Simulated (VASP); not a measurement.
The system is LaS.

```
La S
1.0
     0.00000    2.94160    2.94160
     2.94160    0.00000    2.94160
     2.94160    2.94160    0.00000
La S
1 1
Direct
  0.00000 0.00000 0.00000
  0.50000 0.50000 0.50000
```

```yaml
Program: VASP 6.6.1
Task: relaxation of cell and atoms
Functional: LDA
Potentials_or_basis: VASP PAW LDA potentials, release 64 (La, S)
Cutoff: 500 eV
k_mesh: 10 × 10 × 10
Occupations: gaussian, width 0.1 eV
Spin: no spin polarisation
```

At the start: pressure -5.0 GPa; volume 25.45 Å³/atom.

Problem. Where does the relaxation end?

Solution. Over 6 steps the energy falls by 24.3 meV/atom and the volume is 23.98 Å³/atom (-5.8 %); space group Fm-3m (No. 225, to 0.1 Å) before and after.

The path:
```tsv
step	energy change (eV)	largest force (eV/Å)	pressure (GPa)	volume (Å³)
1	0.0000	0.0000	-4.98	50.91
2	0.0001	0.0000	6.18	45.29
3	-0.0485	0.0000	-0.06	47.98
4	-0.0485	0.0000	0.06	47.92
5	-0.0485	0.0000	-0.05	47.98
6	-0.0485	0.0000	0.00	47.95
```

Final structure:
```
La S
1.0
     0.00000    2.88354    2.88354
     2.88354    0.00000    2.88354
     2.88354    2.88354    0.00000
La S
1 1
Direct
  0.00000 0.00000 0.00000
  0.50000 0.50000 0.50000
```

Caveat: an odd number of electrons without spin polarisation forces a metal; a magnetic or distorted state may lie lower.

The LDA cell relaxation behind this (2 atoms in its input) took 44 s of wall time on one MPI rank of Intel Xeon 8481C. Launch command: `mpirun -np 1 vasp_std > vasp.out`. The host was shared with other jobs.
